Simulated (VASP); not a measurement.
Set up this calculation in VASP 6.6.1, as the native input.

```
Task                   : relaxation of cell and atoms
Functional             : PBE
Potentials or basis    : VASP PAW PBE potentials, release 64 (Ga_d, Cu, As)
Cutoff                 : 600 eV
k mesh                 : 8 × 8 × 8
Occupations            : gaussian, width 0.1 eV
Spin                   : no spin polarisation
Dipole correction      : no
Further INCAR settings : ALGO = Normal; EDIFF = 1e-06; IBRION = 2; EDIFFG = -0.01; NSW = 100; ISIF = 3
```

The structure of GaCu3As4 lies in POSCAR:

```
GaCu3As4
1.0
    5.1765000000      0.0000000000      0.0000000000
    0.0000000000      5.1765000000      0.0000000000
    0.0000000000      0.0000000000      5.1765000000
Ga Cu As
1 3 4
Direct
    0.5000000000      0.5000000000      0.5000000000
    0.5000000000      0.0000000000      0.0000000000
    0.0000000000      0.5000000000      0.0000000000
    0.0000000000      0.0000000000      0.5000000000
    0.0000000000      0.5000000000      0.5000000000
    0.5000000000      0.0000000000      0.5000000000
    0.5000000000      0.5000000000      0.0000000000
    0.0000000000      0.0000000000      0.0000000000
```

One way to write it, as run:

INCAR

```
SYSTEM = GaCu3As4
ALGO = Normal
EDIFF = 1E-6
EDIFFG = -0.01
ENCUT = 600
GGA = PE
IBRION = 2
ISIF = 3
ISMEAR = 0
LASPH = .TRUE.
LCHARG = .FALSE.
LREAL = .FALSE.
LWAVE = .FALSE.
NELM = 100
NSW = 100
PREC = Accurate
SIGMA = 0.1
```

KPOINTS

```
k-points
0
G
  8 8 8
  0 0 0
```

Potentials or basis: VASP PAW PBE potentials, release 64 (Ga_d, Cu, As).

Run with:

```bash
$ cat potpaw_PBE.64/Ga_d/POTCAR potpaw_PBE.64/Cu/POTCAR potpaw_PBE.64/As/POTCAR > POTCAR
$ mpirun -np 1 vasp_std > vasp.out
```

It gave:

```yaml
Relaxed_volume: 17.10 Å³/atom
Relaxed_cell: a = 5.153 Å, b = 5.153 Å, c = 5.153 Å, α = 90.00°, β = 90.00°, γ = 90.00°
Space_group_after_relaxing_to_0.1_Å: Pm-3m (No. 221)
Energy_gained_by_relaxing: 0.9 meV/atom
Ionic_steps: 3
Pressure_after_relaxing: 0.0 GPa
Band_gap_on_the_k_mesh: zero (bands 33 and 34 overlap by 3.68 eV)
```

Run time: 5.1 min on 1 thread of Intel(R) Xeon(R) 6975P-C (Granite Rapids), on a shared host, peak memory 0.41 GiB.
